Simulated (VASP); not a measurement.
# In2O3 (Ia-3) in VASP: single point with r2SCAN

Aim: the single point of In2O3 with r2SCAN.

Program: VASP 6.6.1. These are calculated values, not measurements. Logs are shortened: lines on timing, memory, paths and dates and some standing lists are left out, and cuts for length are marked.

### Step 1. The cell of the first run

The structure is cubic, space group Ia-3 (No. 206). Conventional cell: a = 10.117 Å, b = 10.117 Å, c = 10.117 Å, α = 90.00°, β = 90.00°, γ = 90.00°. Within 2.9 Å of In (site symmetry -3) lie 6 O at 2.16 Å. In (site symmetry 2) has 6 O at 2.13 to 2.25 Å within 2.8 Å. O (site symmetry 1) has 4 In at 2.13 to 2.25 Å and 5 O at 2.80 to 2.91 Å within 3.0 Å.

### Step 2. Single point, r2SCAN

Input file POSCAR:

```
In2O3
1.0
   -5.0585000000      5.0585000000      5.0585000000
    5.0585000000     -5.0585000000      5.0585000000
    5.0585000000      5.0585000000     -5.0585000000
In O
16 24
Direct
    0.5000000000      0.5000000000      0.5000000000
    0.5000000000      0.0000000000      0.0000000000
    0.0000000000      0.5000000000      0.0000000000
    0.0000000000      0.0000000000      0.5000000000
    0.2500000000      0.7163000000      0.4663000000
    0.7500000000      0.7837000000      0.0337000000
    0.4663000000      0.2500000000      0.7163000000
    0.0337000000      0.7500000000      0.7837000000
    0.7163000000      0.4663000000      0.2500000000
    0.7837000000      0.0337000000      0.7500000000
    0.7500000000      0.2837000000      0.5337000000
    0.2500000000      0.2163000000      0.9663000000
    0.5337000000      0.7500000000      0.2837000000
    0.9663000000      0.2500000000      0.2163000000
    0.2837000000      0.5337000000      0.7500000000
    0.2163000000      0.9663000000      0.2500000000
    0.5354000000      0.7708000000      0.5470000000
    0.7238000000      0.9884000000      0.9530000000
    0.9646000000      0.5116000000      0.2354000000
    0.7762000000      0.7292000000      0.2646000000
    0.5470000000      0.5354000000      0.7708000000
    0.9530000000      0.7238000000      0.9884000000
    0.2354000000      0.9646000000      0.5116000000
    0.2646000000      0.7762000000      0.7292000000
    0.7708000000      0.5470000000      0.5354000000
    0.9884000000      0.9530000000      0.7238000000
    0.5116000000      0.2354000000      0.9646000000
    0.7292000000      0.2646000000      0.7762000000
    0.4646000000      0.2292000000      0.4530000000
    0.2762000000      0.0116000000      0.0470000000
    0.0354000000      0.4884000000      0.7646000000
    0.2238000000      0.2708000000      0.7354000000
    0.4530000000      0.4646000000      0.2292000000
    0.0470000000      0.2762000000      0.0116000000
    0.7646000000      0.0354000000      0.4884000000
    0.7354000000      0.2238000000      0.2708000000
    0.2292000000      0.4530000000      0.4646000000
    0.0116000000      0.0470000000      0.2762000000
    0.4884000000      0.7646000000      0.0354000000
    0.2708000000      0.7354000000      0.2238000000
```

Input file INCAR.step1:

```
  PREC = Accurate
  ENCUT = 520
  ISMEAR = 0
  SIGMA = 0.03
  LREAL = Auto
  LASPH = True
  NELM = 80
  NBANDS = 202
  GGA = PE
  ALGO = Normal
  EDIFF = 1E-4
  LWAVE = True
  LCHARG = False
  LUSENCCL = False
```

Input file INCAR.step2:

```
  PREC = Accurate
  ENCUT = 520
  EDIFF = 1E-6
  ISMEAR = 0
  SIGMA = 0.03
  LREAL = Auto
  LASPH = True
  NELM = 80
  ALGO = Normal
  ISIF = 2
  LWAVE = False
  LCHARG = True
  METAGGA = R2SCAN
  LMIXTAU = True
  LELF = True
  LVHAR = True
  NBANDS = 202
  ISTART = 1
  LUSENCCL = False
```

Input file KPOINTS:

```
Automatic mesh
0
Gamma
  4 4 4
```

Potentials or basis: VASP PAW PBE potentials, release 64 (In_d, O).

Started as:

```sh
$ cat potpaw_PBE.64/In_d/POTCAR potpaw_PBE.64/O/POTCAR > POTCAR
$ cp INCAR.step1 INCAR
$ mpirun -np 1 vasp_std > vasp.out
$ cp INCAR.step2 INCAR
$ mpirun -np 1 vasp_std > vasp.out
```

OUTCAR:

```text
PREC = Accurate
   ENCUT = 520
   EDIFF = 1E-6
   ISMEAR = 0
   LREAL = Auto
   LASPH = True
   NELM = 80
   ISIF = 2
   METAGGA = R2SCAN
   ISTART = 1

 ion  position               nearest neighbor table
   1  0.500  0.500  0.500-  17 2.16  21 2.16  25 2.16  29 2.16  33 2.16  37 2.16   5 3.34   7 3.34
                             9 3.34  11 3.34  13 3.34  15 3.34   8 3.83  10 3.83   6 3.83  12 3.83
   2  0.500  0.000  0.000-  18 2.16  30 2.16  27 2.16  39 2.16  36 2.16  24 2.16   6 3.34   8 3.34
                             9 3.34  12 3.34  14 3.34  15 3.34  13 3.83   7 3.83  10 3.83  16 3.83
   3  0.000  0.500  0.000-  22 2.16  34 2.16  31 2.16  19 2.16  28 2.16  40 2.16   5 3.34   8 3.34
                            10 3.34  11 3.34  14 3.34  16 3.34  12 3.83   9 3.83  15 3.83   6 3.83
   4  0.000  0.000  0.500-  26 2.16  38 2.16  20 2.16  32 2.16  35 2.16  23 2.16   6 3.34   7 3.34
                            10 3.34  12 3.34  13 3.34  16 3.34   5 3.83   8 3.83  14 3.83  15 3.83
   5  0.250  0.716  0.466-  23 2.13  24 2.13  19 2.19  17 2.19  37 2.25  40 2.25   1 3.34   3 3.34
                            15 3.36  14 3.36  13 3.36  16 3.36   2 3.83   4 3.83   7 3.84   8 3.84
   6  0.750  0.784  0.034-  21 2.13  22 2.13  18 2.19  20 2.19  38 2.25  39 2.25   2 3.34   4 3.34
                            16 3.36  14 3.36  15 3.36  13 3.36   3 3.83   1 3.83   7 3.84   8 3.84
   7  0.466  0.250  0.716-  27 2.13  28 2.13  23 2.19  21 2.19  29 2.25  32 2.25   1 3.34   4 3.34
                            15 3.36  16 3.36  11 3.36  12 3.36   2 3.83   3 3.83   6 3.84   9 3.84
   8  0.034  0.750  0.784-  25 2.13  26 2.13  22 2.19  24 2.19  30 2.25  31 2.25   2 3.34   3 3.34
                            15 3.36  16 3.36  11 3.36  12 3.36   4 3.83   1 3.83   9 3.84  10 3.84
   9  0.716  0.466  0.250-  19 2.13  20 2.13  27 2.19  25 2.19  33 2.25  36 2.25   1 3.34   2 3.34
[... 37 lines left out ...]
  39  0.488  0.765  0.035-  13 2.13   2 2.16  15 2.19   6 2.25
  40  0.271  0.735  0.224-  13 2.13   3 2.16  16 2.19   5 2.25

  LATTYP: Found a body centered cubic cell.
 ALAT       =    10.1170000000

  Lattice vectors:

 A1 = (  -5.0585000000,   5.0585000000,   5.0585000000)
 A2 = (   5.0585000000,  -5.0585000000,   5.0585000000)
 A3 = (   5.0585000000,   5.0585000000,  -5.0585000000)

Analysis of symmetry for initial positions (statically):
=====================================================================
 Subroutine PRICEL returns:
 Original cell was already a primitive cell.

 Routine SETGRP: Setting up the symmetry group for a
 body centered cubic supercell.

 Subroutine GETGRP returns: Found 24 space group operations
 (whereof  6 operations were pure point group operations)
 out of a pool of 48 trial point group operations.

The static configuration has the point symmetry S_6 .
 The point group associated with its full space group is T_h .

Analysis of symmetry for dynamics (positions and initial velocities):
=====================================================================
 Subroutine PRICEL returns:
 Original cell was already a primitive cell.

 Routine SETGRP: Setting up the symmetry group for a
 body centered cubic supercell.

 Subroutine GETGRP returns: Found 24 space group operations
 (whereof  6 operations were pure point group operations)
 out of a pool of 48 trial point group operations.

The dynamic configuration has the point symmetry S_6 .
 The point group associated with its full space group is T_h .

 Subroutine INISYM returns: Found 24 space group operations
 (whereof  6 operations are pure point group operations),
 and found     1 'primitive' translations

----------------------------------------------------------------------------------------

                                     Primitive cell

  volume of cell :     517.7561

  direct lattice vectors                    reciprocal lattice vectors
    -5.058500000  5.058500000  5.058500000     0.000000000  0.098843531  0.098843531
     5.058500000 -5.058500000  5.058500000     0.098843531  0.000000000  0.098843531
     5.058500000  5.058500000 -5.058500000     0.098843531  0.098843531  0.000000000

  length of vectors
     8.761579010  8.761579010  8.761579010     0.139785862  0.139785862  0.139785862

  position of ions in fractional coordinates (direct lattice)
     0.500000000  0.500000000  0.500000000
     0.500000000  0.000000000  0.000000000
     0.000000000  0.500000000  0.000000000
     0.000000000  0.000000000  0.500000000
     0.250000000  0.716300000  0.466300000
     0.750000000  0.783700000  0.033700000
[... 32 lines left out ...]
     0.488400000  0.764600000  0.035400000
     0.270800000  0.735400000  0.223800000

  ion indices of the primitive-cell ions
   primitive index   ion index
                 1           1
                 2           2
                 3           3
                 4           4
                 5           5
                 6           6
[... 32 lines left out ...]
                39          39
                40          40

----------------------------------------------------------------------------------------

 KPOINTS: Automatic mesh

Automatic generation of k-mesh.
 Grid dimensions read from file:
 generate k-points for:    4    4    4

 Generating k-lattice:

  Cartesian coordinates                     Fractional coordinates (reciprocal lattice)
     0.000000000  0.024710883  0.024710883     0.250000000  0.000000000  0.000000000
     0.024710883  0.000000000  0.024710883     0.000000000  0.250000000  0.000000000
     0.024710883  0.024710883  0.000000000     0.000000000  0.000000000  0.250000000

  Length of vectors
     0.034946465  0.034946465  0.034946465

  Shift w.r.t. Gamma in fractional coordinates (k-lattice)
     0.000000000  0.000000000  0.000000000

 Subroutine IBZKPT returns following result:
 ===========================================

 Found      8 irreducible k-points:

 Following reciprocal coordinates:
            Coordinates               Weight
  0.000000  0.000000  0.000000      1.000000
  0.250000  0.000000  0.000000     12.000000
  0.500000  0.000000  0.000000      6.000000
  0.250000  0.250000  0.000000     24.000000
  0.250000  0.250000  0.250000      2.000000
 -0.250000  0.250000  0.250000      6.000000
  0.500000  0.500000  0.250000     12.000000
  0.500000  0.500000  0.500000      1.000000
   k-points           NKPTS =      8   k-points in BZ     NKDIM =      8   number of bands    NBANDS=    202
   number of dos      NEDOS =    301   number of ions     NIONS =     40
   total plane-waves  NPLWV = 343000
   dimension x,y,z NGX =    70 NGY =   70 NGZ =   70
   dimension x,y,z NGXF=   140 NGYF=  140 NGZF=  140
   ions per type =              16  24
   NGX,Y,Z   is equivalent  to a cutoff of  13.28, 13.28, 13.28 a.u.
   NGXF,Y,Z  is equivalent  to a cutoff of  26.56, 26.56, 26.56 a.u.
 SYSTEM =  unknown system
   PREC   = accura    normal or accurate (medium, high low for compatibility)
   ISTART =      1    job   : 0-new  1-cont  2-samecut
   ICHARG =      0    charge: 1-file 2-atom 10-const
   ISPIN  =      1    spin polarized calculation?
   LNONCOLLINEAR =      F non collinear calculations
   LSORBIT =      F    spin-orbit coupling
   LASPH  =      T    aspherical Exc in radial PAW
   ENCUT  =  520.0 eV  38.22 Ry    6.18 a.u.  16.29 16.29 16.29*2*pi/ulx,y,z
   NELM   =     80;   NELMIN=  2; NELMDL=  0     # of ELM steps
   EDIFF  = 0.1E-05   stopping-criterion for ELM
   LREAL  =      T    real-space projection
   EDIFFG = 0.1E-04   stopping-criterion for IOM
   NSW    =      0    number of steps for IOM
   IBRION =     -1    ionic relax: 0-MD 1-quasi-New 2-CG
   NFREE  =      0    steps in history (QN), initial steepest desc. (CG)
   ISIF   =      2    stress and relaxation
   ISYM   =      2    0-nonsym 1-usesym 2-fastsym
   POTIM  = 0.5000    time-step for ionic-motion
   TEBEG  =    0.0;   TEEND  =   0.0 temperature during run
   PSTRESS=    0.0 pullay stress
   NELECT =     352.0000    total number of electrons
   NUPDOWN=      -1.0000    fix difference up-down
   EMIN   =  10.00;   EMAX   =-10.00  energy-range for DOS
   EFERMI =   0.00;   METHOD = LEGACY
   ISMEAR =     0;   SIGMA  =   0.03  broadening in eV -4-tet -1-fermi 0-gaus
   EFERMI_NEDOS =   21; number of points for ismear=-14 and -15
   IALGO  =     38    algorithm
   IMIX   =      4    mixing-type and parameters
     AMIX     =   0.40;   BMIX     =  1.00
     AMIX_MAG =   1.60;   BMIX_MAG =  1.00
  volume/ion in A,a.u.               =      12.94        87.35
  Fermi-wavevector in a.u.,A,eV,Ry     =   1.439508  2.720275 28.193750  2.072182
  Thomas-Fermi vector in A             =   2.558355
   LORBIT       =      0    0 simple, 1 ext, 2 COOP (PROOUT), +10 PAW based schemes
   METAGGA = R2SCAN    functional components
   LHFCALC =     F    Hartree Fock is set to
   AEXX    =    0.0000 exact exchange contribution
   IVDW    =     0    specifies the selected vdW correction
   LEPSILON=     F    determine dielectric tensor
   LRPA    =     F    only Hartree local field effects (RPA)
 non-spin polarized calculation
 Gauss-broadening in eV      SIGMA  =   0.03
  energy-cutoff  :      520.00
  volume of cell :      517.76
 maximum number of plane-waves:     13990
 NGX is ok and might be reduce to    70

 number of electron     352.0000043 magnetization

 Free energy of the ion-electron system (eV)
  ---------------------------------------------------
  ext. energy  EPLUGINS =         0.00000000
  ---------------------------------------------------
  free energy    TOTEN  =      -578.50774996 eV

  energy without entropy =     -578.50774996  energy(sigma->0) =     -578.50774996

 E-fermi :   5.3637     XC(G=0): -11.7425

 val. band max:        5.1633159687   @ k =   0.0000   0.0000   0.0000
 cond. band min:       6.8848638711   @ k =   0.0000   0.0000   0.0000
 fundamental gap:      1.7215479024
 Fermi energy:         5.3636563253

 k-point     1 :       0.0000    0.0000    0.0000
  band No.  band energies     occupation
      1     -13.5726      2.00000
      2     -12.9692      2.00000
      3     -12.9692      2.00000
      4     -12.9141      2.00000
      5     -12.9141      2.00000
      6     -12.9141      2.00000
[... 1517 lines left out ...]
    187      12.1565      0.00000
    188      12.5514      0.00000
 [bands above 188 left out]

------------------------ aborting loop because EDIFF is reached ----------------------------------------

  FORCE on cell =-STRESS in cart. coord.  units (eV):
  Direction    XX          YY          ZZ          XY          YZ          ZX
  --------------------------------------------------------------------------------------
  -------------------------------------------------------------------------------------
  Total        9.2145168      9.2145168      9.2145168     -0.0000000      0.0000000     -0.0000000
  in kB       28.5139836     28.5139836     28.5139836     -0.0000000      0.0000000     -0.0000000
  external PRESSURE =      28.5139836 kB  Pullay stress =       0.0000000 kB

 VOLUME and BASIS-vectors are now :
 -----------------------------------------------------------------------------
  energy-cutoff  :      520.00
  volume of cell :      517.76
      direct lattice vectors                 reciprocal lattice vectors
    -5.058500000  5.058500000  5.058500000     0.000000000  0.098843531  0.098843531
     5.058500000 -5.058500000  5.058500000     0.098843531  0.000000000  0.098843531
     5.058500000  5.058500000 -5.058500000     0.098843531  0.098843531  0.000000000

 POSITION                                       TOTAL-FORCE (eV/Angst)
 -----------------------------------------------------------------------------------
      2.52925      2.52925      2.52925        -0.000000      0.000000     -0.000000
     -2.52925      2.52925      2.52925        -0.000000      0.000000     -0.000000
      2.52925     -2.52925      2.52925        -0.000000      0.000000     -0.000000
      2.52925      2.52925     -2.52925        -0.000000      0.000000     -0.000000
      4.71756      0.00000      2.52925         0.031048      0.000000     -0.000000
      0.34094      0.00000      7.58775        -0.031048      0.000000     -0.000000
[... 32 lines left out ...]
      1.57623     -1.21809      6.15923        -0.207203      0.286987     -0.078135
      3.48227     -1.21809      3.95777         0.207203      0.286987      0.078135
 -----------------------------------------------------------------------------------
    total drift:                                0.000000      0.000000      0.000000

  FREE ENERGIE OF THE ION-ELECTRON SYSTEM (eV)
  ---------------------------------------------------
  free  energy   TOTEN  =      -578.5077499611 eV

  energy  without entropy=     -578.5077499611  energy(sigma->0) =     -578.50774996
```

It took 7.2 min on 1 × NVIDIA H100 80GB with 1 thread of AMD EPYC 7R13 (Zen 3), shared host; peak memory 2 GiB.

Results:

| Quantity | Value |
| --- | --- |
| Free energy | -578.5077 eV |
| Pressure | 2.9 GPa |
| Largest force | 0.362 eV/Å |
| Band gap on the k mesh | 1.72 eV |

Forces on the atoms (eV/Å):
```
In   0.000  0.000  0.000
In   0.000  0.000  0.000
In   0.000  0.000  0.000
In   0.000  0.000  0.000
In   0.031  0.000  0.000
In  -0.031  0.000  0.000
In   0.000  0.031  0.000
In   0.000 -0.031  0.000
In   0.000  0.000  0.031
In   0.000  0.000 -0.031
In  -0.031  0.000  0.000
In   0.031  0.000  0.000
In   0.000 -0.031  0.000
In   0.000  0.031  0.000
In   0.000  0.000 -0.031
In   0.000  0.000  0.031
O    0.078 -0.207  0.287
O   -0.078  0.207  0.287
O    0.078  0.207 -0.287
O   -0.078 -0.207 -0.287
O    0.287  0.078 -0.207
O    0.287 -0.078  0.207
O   -0.287  0.078  0.207
O   -0.287 -0.078 -0.207
O   -0.207  0.287  0.078
O    0.207  0.287 -0.078
O    0.207 -0.287  0.078
O   -0.207 -0.287 -0.078
O   -0.078  0.207 -0.287
O    0.078 -0.207 -0.287
O   -0.078 -0.207  0.287
O    0.078  0.207  0.287
O   -0.287 -0.078  0.207
O   -0.287  0.078 -0.207
O    0.287 -0.078 -0.207
O    0.287  0.078  0.207
O    0.207 -0.287 -0.078
O   -0.207 -0.287  0.078
O   -0.207  0.287 -0.078
O    0.207  0.287  0.078
```

Levels at points of the mesh, in eV from the valence-band top:
| k point | band 172 | band 173 | band 174 | band 175 | band 176 | band 177 | band 178 | band 179 | band 180 | band 181 |
| --- | --- | --- | --- | --- | --- | --- | --- | --- | --- | --- |
| (0.00, 0.00, 0.00) | -0.24 | -0.24 | 0.00 | 0.00 | 0.00 | 1.72 | 6.07 | 6.12 | 6.12 | 6.12 |
| (0.50, 0.00, 0.00) | -0.22 | -0.16 | -0.16 | -0.04 | -0.04 | 3.77 | 3.77 | 5.56 | 5.56 | 5.72 |
| (0.50, 0.50, 0.50) | -0.25 | -0.25 | -0.23 | -0.23 | -0.16 | 4.68 | 4.68 | 4.68 | 4.80 | 4.80 |

Caveat: the PAW data sets were made with another functional, which shifts forces and pressure a little; spin-orbit coupling is left out, which moves the levels of the heavy elements.
